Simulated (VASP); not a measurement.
# CoSn (P6/mmm) in VASP: single point with r2SCAN

Aim: the single point of CoSn with r2SCAN.

Program: VASP 6.6.1. These are calculated values, not measurements. Logs are shortened: lines on timing, memory, paths and dates and some standing lists are left out, and cuts for length are marked.

**1. The cell of the first run**

The structure is hexagonal, space group P6/mmm (No. 191). Conventional cell: a = 5.242 Å, b = 5.242 Å, c = 4.187 Å, α = 90.00°, β = 90.00°, γ = 120.00°. Within 3.4 Å of Co (site symmetry mmm) lie 6 Sn at 2.58 to 2.62 Å and 4 Co at 2.62 Å. Within 3.4 Å of Sn (site symmetry -6m2) lie 6 Co at 2.58 Å and 3 Sn at 3.03 Å. Sn (site symmetry 6/mmm) has 6 Co at 2.62 Å within 3.5 Å.

**2. Single point, r2SCAN**

POSCAR

```
CoSn
1.0
    5.2420607972      0.0000000000      0.0000000000
   -2.6210303986      4.5397578186      0.0000000000
    0.0000000000      0.0000000000      4.1867343745
Co Sn
3 3
Direct
    0.0000000000      0.5000000000      0.0000000000
    0.5000000000      0.5000000000      0.0000000000
    0.5000000000      0.0000000000      0.0000000000
    0.6666666667      0.3333333333      0.5000000000
    0.3333333333      0.6666666667      0.5000000000
    0.0000000000      0.0000000000      0.0000000000
```

INCAR.step1

```
ALGO     = Normal         # electronic algorithm
EDIFF    = 1E-4           # SCF threshold, eV
ENCUT    = 520            # plane-wave cutoff, eV
GGA      = PE             # functional
ISMEAR   = 0              # smearing method
LASPH    = True           # aspherical terms in the spheres
LCHARG   = False          # write CHGCAR
LREAL    = False          # projectors in reciprocal space
LWAVE    = True           # write WAVECAR
NBANDS   = 44             # bands
NELM     = 100            # most SCF steps
PREC     = Accurate       # precision mode
SIGMA    = 0.1            # smearing width, eV
```

INCAR.step2

```
ALGO     = Normal         # electronic algorithm
EDIFF    = 1E-6           # SCF threshold, eV
ENCUT    = 520            # plane-wave cutoff, eV
ISIF     = 2              # what is computed and relaxed
ISMEAR   = 0              # smearing method
ISTART   = 1            
LASPH    = True           # aspherical terms in the spheres
LCHARG   = False          # write CHGCAR
LMIXTAU  = True         
LREAL    = False          # projectors in reciprocal space
LWAVE    = False          # write WAVECAR
METAGGA  = R2SCAN         # meta-GGA
NBANDS   = 44             # bands
NELM     = 100            # most SCF steps
PREC     = Accurate       # precision mode
SIGMA    = 0.1            # smearing width, eV
```

KPOINTS

```
k-points
0
Gamma
  9 9 10
```

Potentials or basis: VASP PAW PBE potentials, release 64 (Co, Sn_d).

Started as:

```sh
$ cat potpaw_PBE.64/Co/POTCAR potpaw_PBE.64/Sn_d/POTCAR > POTCAR
$ cp INCAR.step1 INCAR
$ mpirun -np 1 vasp_std > vasp.out
$ cp INCAR.step2 INCAR
$ mpirun -np 1 vasp_std > vasp.out
```

OUTCAR:

```text
EDIFF = 1E-6
   ENCUT = 520
   ISIF = 2
   ISMEAR = 0
   ISTART = 1
   LASPH = True
   LREAL = False
   METAGGA = R2SCAN
   NELM = 100
   PREC = Accurate

 ion  position               nearest neighbor table
   1  0.000  0.500  0.000-   4 2.58   5 2.58   4 2.58   5 2.58   2 2.62   2 2.62   6 2.62   6 2.62
                             3 2.62   3 2.62
   2  0.500  0.500  0.000-   4 2.58   5 2.58   4 2.58   5 2.58   1 2.62   1 2.62   6 2.62   3 2.62
                             3 2.62   6 2.62
   3  0.500  0.000  0.000-   4 2.58   5 2.58   4 2.58   5 2.58   6 2.62   6 2.62   1 2.62   2 2.62
                             2 2.62   1 2.62
   4  0.667  0.333  0.500-   1 2.58   1 2.58   3 2.58   3 2.58   2 2.58   2 2.58   5 3.03   5 3.03
                             5 3.03   6 3.68   6 3.68   6 3.68   6 3.68   6 3.68   6 3.68
   5  0.333  0.667  0.500-   1 2.58   1 2.58   3 2.58   3 2.58   2 2.58   2 2.58   4 3.03   4 3.03
                             4 3.03   6 3.68   6 3.68   6 3.68   6 3.68   6 3.68   6 3.68
   6  0.000  0.000  0.000-   3 2.62   3 2.62   1 2.62   1 2.62   2 2.62   2 2.62   5 3.68   4 3.68
                             5 3.68   4 3.68   4 3.68   5 3.68   5 3.68   4 3.68   5 3.68   5 3.68

  LATTYP: Found a hexagonal cell.
 ALAT       =     5.2420607972
 C/A-ratio  =     0.7986810028

  Lattice vectors:

 A1 = (   5.2420607972,   0.0000000000,   0.0000000000)
 A2 = (  -2.6210303986,   4.5397578186,   0.0000000000)
 A3 = (   0.0000000000,   0.0000000000,   4.1867343745)

Analysis of symmetry for initial positions (statically):
=====================================================================
 Subroutine PRICEL returns:
 Original cell was already a primitive cell.

 Routine SETGRP: Setting up the symmetry group for a
 hexagonal supercell.

 Subroutine GETGRP returns: Found 24 space group operations
 (whereof 24 operations were pure point group operations)
 out of a pool of 24 trial point group operations.

The static configuration has the point symmetry D_6h.

Analysis of symmetry for dynamics (positions and initial velocities):
=====================================================================
 Subroutine PRICEL returns:
 Original cell was already a primitive cell.

 Routine SETGRP: Setting up the symmetry group for a
 hexagonal supercell.

 Subroutine GETGRP returns: Found 24 space group operations
 (whereof 24 operations were pure point group operations)
 out of a pool of 24 trial point group operations.

The dynamic configuration has the point symmetry D_6h.

 Subroutine INISYM returns: Found 24 space group operations
 (whereof 24 operations are pure point group operations),
 and found     1 'primitive' translations

----------------------------------------------------------------------------------------

                                     Primitive cell

  volume of cell :      99.6346

  direct lattice vectors                    reciprocal lattice vectors
     5.242060797  0.000000000  0.000000000     0.190764670  0.110138034  0.000000000
    -2.621030399  4.539757819  0.000000000     0.000000000  0.220276068  0.000000000
     0.000000000  0.000000000  4.186734375     0.000000000  0.000000000  0.238849640

  length of vectors
     5.242060797  5.242060797  4.186734375     0.220276068  0.220276068  0.238849640

  position of ions in fractional coordinates (direct lattice)
     0.000000000  0.500000000  0.000000000
     0.500000000  0.500000000  0.000000000
     0.500000000  0.000000000  0.000000000
     0.666666667  0.333333333  0.500000000
     0.333333333  0.666666667  0.500000000
     0.000000000  0.000000000  0.000000000

  ion indices of the primitive-cell ions
   primitive index   ion index
                 1           1
                 2           2
                 3           3
                 4           4
                 5           5
                 6           6

----------------------------------------------------------------------------------------

 KPOINTS: k-points

Automatic generation of k-mesh.
 Grid dimensions read from file:
 generate k-points for:    9    9   10

 Generating k-lattice:

  Cartesian coordinates                     Fractional coordinates (reciprocal lattice)
     0.021196074  0.012237559  0.000000000     0.111111111  0.000000000  0.000000000
     0.000000000  0.024475119  0.000000000     0.000000000  0.111111111  0.000000000
     0.000000000  0.000000000  0.023884964     0.000000000  0.000000000  0.100000000

  Length of vectors
     0.024475119  0.024475119  0.023884964

  Shift w.r.t. Gamma in fractional coordinates (k-lattice)
     0.000000000  0.000000000  0.000000000

 Subroutine IBZKPT returns following result:
 ===========================================

 Found     72 irreducible k-points:

 Following reciprocal coordinates:
            Coordinates               Weight
  0.000000  0.000000  0.000000      1.000000
  0.111111  0.000000  0.000000      6.000000
  0.222222 -0.000000  0.000000      6.000000
  0.333333  0.000000  0.000000      6.000000
  0.444444 -0.000000  0.000000      6.000000
  0.111111  0.111111  0.000000      6.000000
[... 16 lines left out ...]
  0.333333  0.222222  0.100000     24.000000
  0.333333  0.333333  0.100000      4.000000
 [... further k-points ...]
   k-points           NKPTS =     72   k-points in BZ     NKDIM =     72   number of bands    NBANDS=     44
   number of dos      NEDOS =    301   number of ions     NIONS =      6
   total plane-waves  NPLWV =  51200
   dimension x,y,z NGX =    40 NGY =   40 NGZ =   32
   dimension x,y,z NGXF=    80 NGYF=   80 NGZF=   64
   ions per type =               3   3
   NGX,Y,Z   is equivalent  to a cutoff of  12.69, 12.69, 12.71 a.u.
   NGXF,Y,Z  is equivalent  to a cutoff of  25.37, 25.37, 25.41 a.u.
 SYSTEM =  unknown system
   PREC   = accura    normal or accurate (medium, high low for compatibility)
   ISTART =      1    job   : 0-new  1-cont  2-samecut
   ICHARG =      0    charge: 1-file 2-atom 10-const
   ISPIN  =      1    spin polarized calculation?
   LNONCOLLINEAR =      F non collinear calculations
   LSORBIT =      F    spin-orbit coupling
   LASPH  =      T    aspherical Exc in radial PAW
   ENCUT  =  520.0 eV  38.22 Ry    6.18 a.u.   9.75  9.75  7.78*2*pi/ulx,y,z
   NELM   =    100;   NELMIN=  2; NELMDL=  0     # of ELM steps
   EDIFF  = 0.1E-05   stopping-criterion for ELM
   LREAL  =      F    real-space projection
   EDIFFG = 0.1E-04   stopping-criterion for IOM
   NSW    =      0    number of steps for IOM
   IBRION =     -1    ionic relax: 0-MD 1-quasi-New 2-CG
   NFREE  =      0    steps in history (QN), initial steepest desc. (CG)
   ISIF   =      2    stress and relaxation
   ISYM   =      2    0-nonsym 1-usesym 2-fastsym
   POTIM  = 0.5000    time-step for ionic-motion
   TEBEG  =    0.0;   TEEND  =   0.0 temperature during run
   PSTRESS=    0.0 pullay stress
   NELECT =      69.0000    total number of electrons
   NUPDOWN=      -1.0000    fix difference up-down
   EMIN   =  10.00;   EMAX   =-10.00  energy-range for DOS
   EFERMI =   0.00;   METHOD = LEGACY
   ISMEAR =     0;   SIGMA  =   0.10  broadening in eV -4-tet -1-fermi 0-gaus
   EFERMI_NEDOS =   21; number of points for ismear=-14 and -15
   IALGO  =     38    algorithm
   IMIX   =      4    mixing-type and parameters
     AMIX     =   0.40;   BMIX     =  1.00
     AMIX_MAG =   1.60;   BMIX_MAG =  1.00
  volume/ion in A,a.u.               =      16.61       112.06
  Fermi-wavevector in a.u.,A,eV,Ry     =   1.448398  2.737075 28.543060  2.097856
  Thomas-Fermi vector in A             =   2.566243
   LORBIT       =      0    0 simple, 1 ext, 2 COOP (PROOUT), +10 PAW based schemes
   METAGGA = R2SCAN    functional components
   LHFCALC =     F    Hartree Fock is set to
   AEXX    =    0.0000 exact exchange contribution
   IVDW    =     0    specifies the selected vdW correction
   LEPSILON=     F    determine dielectric tensor
   LRPA    =     F    only Hartree local field effects (RPA)
 non-spin polarized calculation
 Gauss-broadening in eV      SIGMA  =   0.10
  energy-cutoff  :      520.00
  volume of cell :       99.63
 maximum number of plane-waves:      2703
 NGX is ok and might be reduce to    40
   NGX = 19   NGY = 19   NGZ = 15

 number of electron      69.0000005 magnetization

 Free energy of the ion-electron system (eV)
  ---------------------------------------------------
  ext. energy  EPLUGINS =         0.00000000
  ---------------------------------------------------
  free energy    TOTEN  =      -113.66932745 eV

  energy without entropy =     -113.66090581  energy(sigma->0) =     -113.66511663

 E-fermi :  10.0904     XC(G=0): -12.9043

 val. band max:       10.0846216283   @ k =   0.0000   0.0000   0.5000
 cond. band min:      10.1097670285   @ k =   0.3333   0.2222   0.2000
 fundamental gap:      0.0251454002
 Fermi energy:        10.0903923008

 k-point     1 :       0.0000    0.0000    0.0000
  band No.  band energies     occupation
      1     -12.1529      2.00000
      2     -12.0255      2.00000
      3     -12.0255      2.00000
      4     -11.9770      2.00000
      5     -11.9769      2.00000
      6     -11.8841      2.00000
[... 36 lines left out ...]
     43      16.6005      0.00000
     44      17.0116      0.00000

 k-point     2 :       0.1111    0.0000    0.0000
  band No.  band energies     occupation
      1     -12.1517      2.00000
      2     -12.0267      2.00000
      3     -12.0255      2.00000
      4     -11.9885      2.00000
      5     -11.9837      2.00000
      6     -11.8941      2.00000
[... 36 lines left out ...]
     43      15.9324      0.00000
     44      16.3843      0.00000

 k-point     3 :       0.2222   -0.0000    0.0000
  band No.  band energies     occupation
      1     -12.1490      2.00000
      2     -12.0297      2.00000
      3     -12.0246      2.00000
      4     -12.0120      2.00000
      5     -12.0011      2.00000
      6     -11.9031      2.00000
[... 976 lines left out ...]
     43      16.0961      0.00000
     44      16.7370      0.00000

 k-point    24 :       0.3333    0.3333    0.1000
  band No.  band energies     occupation
      1     -12.1421      2.00000
      2     -12.0817      2.00000
      3     -12.0244      2.00000
      4     -12.0244      2.00000
      5     -11.9601      2.00000
      6     -11.9601      2.00000
[... 36 lines left out ...]
     43      17.0805      0.00000
     44      17.3845      0.00000

 [... further k-points ...]

------------------------ aborting loop because EDIFF is reached ----------------------------------------

  FORCE on cell =-STRESS in cart. coord.  units (eV):
  Direction    XX          YY          ZZ          XY          YZ          ZX
  --------------------------------------------------------------------------------------
  -------------------------------------------------------------------------------------
  Total        0.1784991      0.1784991      0.1294128      0.0000000      0.0000000      0.0000000
  in kB        2.8703612      2.8703612      2.0810268      0.0000000      0.0000000      0.0000000
  external PRESSURE =       2.6072497 kB  Pullay stress =       0.0000000 kB

 VOLUME and BASIS-vectors are now :
 -----------------------------------------------------------------------------
  energy-cutoff  :      520.00
  volume of cell :       99.63
      direct lattice vectors                 reciprocal lattice vectors
     5.242060797  0.000000000  0.000000000     0.190764670  0.110138034  0.000000000
    -2.621030399  4.539757819  0.000000000     0.000000000  0.220276068  0.000000000
     0.000000000  0.000000000  4.186734375     0.000000000  0.000000000  0.238849640

 POSITION                                       TOTAL-FORCE (eV/Angst)
 -----------------------------------------------------------------------------------
     -1.31052      2.26988      0.00000         0.000000      0.000000      0.000000
      1.31052      2.26988      0.00000         0.000000      0.000000      0.000000
      2.62103      0.00000      0.00000         0.000000      0.000000      0.000000
      2.62103      1.51325      2.09337         0.000000      0.000000      0.000000
     -0.00000      3.02651      2.09337        -0.000000      0.000000      0.000000
      0.00000      0.00000      0.00000         0.000000      0.000000      0.000000
 -----------------------------------------------------------------------------------
    total drift:                               -0.000000      0.000000     -0.000000

  FREE ENERGIE OF THE ION-ELECTRON SYSTEM (eV)
  ---------------------------------------------------
  free  energy   TOTEN  =      -113.6693274457 eV

  energy  without entropy=     -113.6609058108  energy(sigma->0) =     -113.66511663
```

Wall time 13 min (1 thread of AMD EPYC 9R45 (Zen 5), shared host); peak memory 0.36 GiB.

What came out:

```
Free energy            : -113.6693 eV
Pressure               : 0.3 GPa
Band gap on the k mesh : zero (an odd number of electrons rules out a gap without spin polarisation)
```

Stress tensor (GPa, compression positive):
```
0.29 0.00 0.00
0.00 0.29 0.00
0.00 0.00 0.21
```

Caveat: the PAW data sets were made with another functional, which shifts forces and pressure a little; spin-orbit coupling is left out, which moves the levels of the heavy elements; the run has no spin polarisation. Spin polarisation is off, so any magnetic state and its effect on volume and gap are missing.
